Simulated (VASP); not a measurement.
# SiO2 in VASP: single point with r2SCANh

Aim: the single point of SiO2 with r2SCANh.

Program: VASP 6.6.1. These are calculated values, not measurements. Logs are shortened: lines on timing, memory, paths and dates and some standing lists are left out, and cuts for length are marked.

**1. The cell of the first run**

The cell holds a slab with vacuum, 3 atoms: a = 2.599 Å, b = 2.599 Å, c = 28.129 Å, α = 90.00°, β = 90.00°, γ = 120.00°.

**2. Single point, r2SCANh**

POSCAR reads:

```
SiO2
1.0
    2.5989675079      0.0000000000      0.0000000000
   -1.2994837539      2.2507718854      0.0000000000
    0.0000000000      0.0000000000     28.1290830376
Si O
1 2
Direct
    0.3333333333      0.6666666667      0.3199535508
    0.6666666667      0.3333333333      0.3579920144
    0.6666666667      0.3333333333      0.2819150873
```

INCAR.step1 reads:

```
SYSTEM = SiO2
PREC = Accurate
ENCUT = 520
EDIFF = 1E-5
ISMEAR = 0
SIGMA = 0.01
LREAL = .FALSE.
LASPH = .TRUE.
NELM = 80
ALGO = Normal
ISIF = 2
LWAVE = .TRUE.
LCHARG = .FALSE.
LDIPOL = .TRUE.
IDIPOL = 3
DIPOL = 0.5 0.5 0.320
GGA = PE
NBANDS = 15
```

INCAR.step2 reads:

```
SYSTEM = SiO2
PREC = Accurate
ENCUT = 520
EDIFF = 1E-6
ISMEAR = 0
SIGMA = 0.01
LREAL = .FALSE.
LASPH = .TRUE.
NELM = 80
ALGO = Normal
ISIF = 2
LWAVE = .FALSE.
LCHARG = .FALSE.
LDIPOL = .TRUE.
IDIPOL = 3
DIPOL = 0.5 0.5 0.320
METAGGA = R2SCAN
LHFCALC = .TRUE.
AEXX = 0.1
LMIXTAU = .TRUE.
PRECFOCK = Normal
ISTART = 1
NBANDS = 15
```

KPOINTS reads:

```
Automatic mesh
0
G
  9 9 1
  0 0 0
```

Potentials or basis: VASP PAW PBE potentials, release 64 (Si, O).

Launch:

```console
$ cat potpaw_PBE.64/Si/POTCAR potpaw_PBE.64/O/POTCAR > POTCAR
$ cp INCAR.step1 INCAR
$ mpirun -np 1 vasp_std > vasp.out
$ cp INCAR.step2 INCAR
$ mpirun -np 1 vasp_std > vasp.out
```

OUTCAR:

```text
SYSTEM = SiO2
   PREC = Accurate
   ENCUT = 520
   EDIFF = 1E-6
   ISMEAR = 0
   LREAL = .FALSE.
   LASPH = .TRUE.
   NELM = 80
   ISIF = 2
   METAGGA = R2SCAN
   LHFCALC = .TRUE.
   AEXX = 0.1
   PRECFOCK = Normal
   ISTART = 1

 ion  position               nearest neighbor table
   1  0.333  0.667  0.320-   3 1.84   3 1.84   3 1.84   2 1.84   2 1.84   2 1.84
   2  0.667  0.333  0.358-   1 1.84   1 1.84   1 1.84
   3  0.667  0.333  0.282-   1 1.84   1 1.84   1 1.84

  LATTYP: Found a hexagonal cell.
 ALAT       =     2.5989675079
 C/A-ratio  =    10.8231761082

  Lattice vectors:

 A1 = (   2.5989675079,   0.0000000000,   0.0000000000)
 A2 = (  -1.2994837539,   2.2507718854,   0.0000000000)
 A3 = (   0.0000000000,   0.0000000000,  28.1290830376)

Analysis of symmetry for initial positions (statically):
=====================================================================
 Subroutine PRICEL returns:
 Original cell was already a primitive cell.

 Routine SETGRP: Setting up the symmetry group for a
 hexagonal supercell.

 Subroutine GETGRP returns: Found 12 space group operations
 (whereof  6 operations were pure point group operations)
 out of a pool of 24 trial point group operations.

The static configuration has the point symmetry C_3v.
 The point group associated with its full space group is D_3h.

Analysis of symmetry for dynamics (positions and initial velocities):
=====================================================================
 Subroutine PRICEL returns:
 Original cell was already a primitive cell.

 Routine SETGRP: Setting up the symmetry group for a
 hexagonal supercell.

 Subroutine GETGRP returns: Found 12 space group operations
 (whereof  6 operations were pure point group operations)
 out of a pool of 24 trial point group operations.

The dynamic configuration has the point symmetry C_3v.
 The point group associated with its full space group is D_3h.

 Subroutine INISYM returns: Found 12 space group operations
 (whereof  6 operations are pure point group operations),
 and found     1 'primitive' translations

----------------------------------------------------------------------------------------

                                     Primitive cell

  volume of cell :     164.5462

  direct lattice vectors                    reciprocal lattice vectors
     2.598967508  0.000000000  0.000000000     0.384768181  0.222146013  0.000000000
    -1.299483754  2.250771885  0.000000000     0.000000000  0.444292026  0.000000000
     0.000000000  0.000000000 28.129083038     0.000000000  0.000000000  0.035550395

  length of vectors
     2.598967508  2.598967508 28.129083038     0.444292026  0.444292026  0.035550395

  position of ions in fractional coordinates (direct lattice)
     0.333333333  0.666666667  0.319953551
     0.666666667  0.333333333  0.357992014
     0.666666667  0.333333333  0.281915087

  ion indices of the primitive-cell ions
   primitive index   ion index
                 1           1
                 2           2
                 3           3

----------------------------------------------------------------------------------------

 KPOINTS: Automatic mesh

Automatic generation of k-mesh.
 Grid dimensions read from file:
 generate k-points for:    9    9    1

 Generating k-lattice:

  Cartesian coordinates                     Fractional coordinates (reciprocal lattice)
     0.042752020  0.024682890  0.000000000     0.111111111 -0.000000000  0.000000000
     0.000000000  0.049365781  0.000000000     0.000000000  0.111111111  0.000000000
     0.000000000  0.000000000  0.035550395     0.000000000  0.000000000  1.000000000

  Length of vectors
     0.049365781  0.049365781  0.035550395

  Shift w.r.t. Gamma in fractional coordinates (k-lattice)
     0.000000000  0.000000000  0.000000000

 Subroutine IBZKPT returns following result:
 ===========================================

 Found     12 irreducible k-points:

 Following reciprocal coordinates:
            Coordinates               Weight
  0.000000  0.000000  0.000000      1.000000
  0.111111  0.000000  0.000000      6.000000
  0.222222  0.000000  0.000000      6.000000
  0.333333 -0.000000  0.000000      6.000000
  0.444444  0.000000  0.000000      6.000000
  0.111111  0.111111  0.000000      6.000000
  0.222222  0.111111  0.000000     12.000000
  0.333333  0.111111  0.000000     12.000000
  0.444444  0.111111  0.000000      6.000000
  0.222222  0.222222  0.000000      6.000000
  0.333333  0.222222  0.000000     12.000000
  0.333333  0.333333  0.000000      2.000000
   k-points           NKPTS =     12   k-points in BZ     NKDIM =     81   number of bands    NBANDS=     15
   number of dos      NEDOS =    301   number of ions     NIONS =      3
   total plane-waves  NPLWV =  84000
   dimension x,y,z NGX =    20 NGY =   20 NGZ =  210
   dimension x,y,z NGXF=    40 NGYF=   40 NGZF=  420
   ions per type =               1   2
   NGX,Y,Z   is equivalent  to a cutoff of  12.79, 12.79, 12.41 a.u.
   NGXF,Y,Z  is equivalent  to a cutoff of  25.59, 25.59, 24.82 a.u.
 SYSTEM =  SiO2
   PREC   = accura    normal or accurate (medium, high low for compatibility)
   ISTART =      1    job   : 0-new  1-cont  2-samecut
   ICHARG =      0    charge: 1-file 2-atom 10-const
   ISPIN  =      1    spin polarized calculation?
   LNONCOLLINEAR =      F non collinear calculations
   LSORBIT =      F    spin-orbit coupling
   LASPH  =      T    aspherical Exc in radial PAW
   ENCUT  =  520.0 eV  38.22 Ry    6.18 a.u.   4.83  4.83 52.30*2*pi/ulx,y,z
   NELM   =     80;   NELMIN=  2; NELMDL=  0     # of ELM steps
   EDIFF  = 0.1E-05   stopping-criterion for ELM
   LREAL  =      F    real-space projection
   EDIFFG = 0.1E-04   stopping-criterion for IOM
   NSW    =      0    number of steps for IOM
   IBRION =     -1    ionic relax: 0-MD 1-quasi-New 2-CG
   NFREE  =      0    steps in history (QN), initial steepest desc. (CG)
   ISIF   =      2    stress and relaxation
   ISYM   =      3    0-nonsym 1-usesym 2-fastsym
   POTIM  = 0.5000    time-step for ionic-motion
   TEBEG  =    0.0;   TEEND  =   0.0 temperature during run
   PSTRESS=    0.0 pullay stress
   NELECT =      16.0000    total number of electrons
   NUPDOWN=      -1.0000    fix difference up-down
   EMIN   =  10.00;   EMAX   =-10.00  energy-range for DOS
   EFERMI =   0.00;   METHOD = LEGACY
   ISMEAR =     0;   SIGMA  =   0.01  broadening in eV -4-tet -1-fermi 0-gaus
   EFERMI_NEDOS =   21; number of points for ismear=-14 and -15
   IALGO  =     38    algorithm
   IMIX   =      1    mixing-type and parameters
     AMIX     =   0.40;   BMIX     =  1.00
     AMIX_MAG =   1.60;   BMIX_MAG =  1.00
  volume/ion in A,a.u.               =      54.85       370.14
  Fermi-wavevector in a.u.,A,eV,Ry     =   0.752810  1.422605  7.710738  0.566723
  Thomas-Fermi vector in A             =   1.850106
   LORBIT       =      0    0 simple, 1 ext, 2 COOP (PROOUT), +10 PAW based schemes
   METAGGA = R2SCAN    functional components
   LHFCALC =     T    Hartree Fock is set to
   PRECFOCK=normal    Normal, Fast or Accurate (Low or Medium for compatibility)
   ENCUT4O =  -1.0   cutoff for four orbital integrals eV
   NKREDX  =     1    reduce k-point grid by
   NKREDY  =     1    reduce k-point grid by
   NKREDZ  =     1    reduce k-point grid by
   AEXX    =    0.1000 exact exchange contribution
   HFSCREEN=    0.0000 screening length (either q_TF or 0.3 A-1)
   HFSCREENC=   0.0000 screening length for correlation (either q_TF or 0.3 A-1)
   ENCUTFOCK=  -1.0 apply spherical cutoff to Coloumb kernel
   IVDW    =     0    specifies the selected vdW correction
   LEPSILON=     F    determine dielectric tensor
   LRPA    =     F    only Hartree local field effects (RPA)
 non-spin polarized calculation
 Gauss-broadening in eV      SIGMA  =   0.01
  energy-cutoff  :      520.00
  volume of cell :      164.55
 maximum number of plane-waves:      4473
 NGX is ok and might be reduce to    20
  NGX = 16; NGY = 16; NGZ =162

 number of electron      16.0000009 magnetization

 dipolmoment           0.000000      0.000000      0.000004 electrons x Angstroem

 Free energy of the ion-electron system (eV)
  ---------------------------------------------------
  ext. energy  EPLUGINS =         0.00000000
  ---------------------------------------------------
  free energy    TOTEN  =       -28.35042400 eV

  energy without entropy =      -28.35042400  energy(sigma->0) =      -28.35042400

 E-fermi :  -7.3676     XC(G=0):  -1.9430

 val. band max:       -7.4227706476   @ k =   0.3333   0.3333   0.0000
 cond. band min:      -2.2706972903   @ k =   0.0000   0.0000   0.0000
 fundamental gap:      5.1520733573
 Fermi energy:        -7.3675868346

 k-point     1 :       0.0000    0.0000    0.0000
  band No.  band energies     occupation
      1     -30.9832      2.00000
      2     -27.5350      2.00000
      3     -14.3292      2.00000
      4      -9.6040      2.00000
      5      -9.6040      2.00000
      6      -8.6513      2.00000
      7      -8.0309      2.00000
      8      -8.0309      2.00000
      9      -2.2707      0.00000
     10       2.3752      0.00000
     11       2.4383      0.00000
     12       2.7082      0.00000
     13       2.9383      0.00000
     14       3.5361      0.00000
     15       3.7327      0.00000
[... 181 lines left out ...]
 k-point    12 :       0.3333    0.3333    0.0000
  band No.  band energies     occupation
      1     -28.2151      2.00000
      2     -25.5365      2.00000
      3     -15.7051      2.00000
      4     -15.4883      2.00000
      5     -12.6275      2.00000
      6     -11.8499      2.00000
      7     -11.8041      2.00000
      8      -7.4228      2.00000
      9      -0.0455      0.00000
     10       2.6999      0.00000
     11       8.6202      0.00000
     12       9.0195      0.00000
     13       9.7601      0.00000
     14      10.6540      0.00000
     15      11.4274      0.00000

------------------------ aborting loop because EDIFF is reached ----------------------------------------

 vacuum level on the upper side and lower side of the slab       (xc-potential included)         0.005         0.005

  FORCE on cell =-STRESS in cart. coord.  units (eV):
  Direction    XX          YY          ZZ          XY          YZ          ZX
  --------------------------------------------------------------------------------------
  -------------------------------------------------------------------------------------
  Total       -0.2124320     -0.2124320     -0.6200881     -0.0000000      0.0000000      0.0000000
  in kB       -2.0684381     -2.0684381     -6.0377632     -0.0000000      0.0000000      0.0000000
  external PRESSURE =      -3.3915465 kB  Pullay stress =       0.0000000 kB

 VOLUME and BASIS-vectors are now :
 -----------------------------------------------------------------------------
  energy-cutoff  :      520.00
  volume of cell :      164.55
      direct lattice vectors                 reciprocal lattice vectors
     2.598967508  0.000000000  0.000000000     0.384768181  0.222146013  0.000000000
    -1.299483754  2.250771885  0.000000000     0.000000000  0.444292026  0.000000000
     0.000000000  0.000000000 28.129083038     0.000000000  0.000000000  0.035550395

 POSITION                                       TOTAL-FORCE (eV/Angst)
 -----------------------------------------------------------------------------------
     -0.00000      1.50051      9.00000         0.000000     -0.000000     -0.000000
      1.29948      0.75026     10.06999         0.000000      0.000000     -0.252293
      1.29948      0.75026      7.93001        -0.000000      0.000000      0.252293
 -----------------------------------------------------------------------------------
    total drift:                               -0.000002      0.000001      0.000741

  FREE ENERGIE OF THE ION-ELECTRON SYSTEM (eV)
  ---------------------------------------------------
  free  energy   TOTEN  =       -28.3504240024 eV

  energy  without entropy=      -28.3504240024  energy(sigma->0) =      -28.35042400

 vacuum level on the upper side and lower side of the slab         2.346         2.346
```

Wall time 67 min (1 thread of Intel Xeon 8259CL, shared host); peak memory 0.35 GiB.

Results:

| Item | Value |
| --- | --- |
| Free energy | -28.3504 eV |
| Largest force | 0.252 eV/Å |
| Band gap on the k mesh | 5.15 eV (least direct gap 5.76 eV) |

Forces on the atoms (eV/Å):
```
Si   0.000  0.000  0.000
O    0.000  0.000 -0.252
O    0.000  0.000  0.252
```

Levels at points of the mesh, in eV from the valence-band top:
| k point | band 6 | band 7 | band 8 | band 9 | band 10 | band 11 |
| --- | --- | --- | --- | --- | --- | --- |
| (0.00, 0.00, 0.00) | -1.23 | -0.61 | -0.61 | 5.15 | 9.80 | 9.86 |

Caveat: the PAW data sets were made with another functional, which shifts forces and pressure a little.
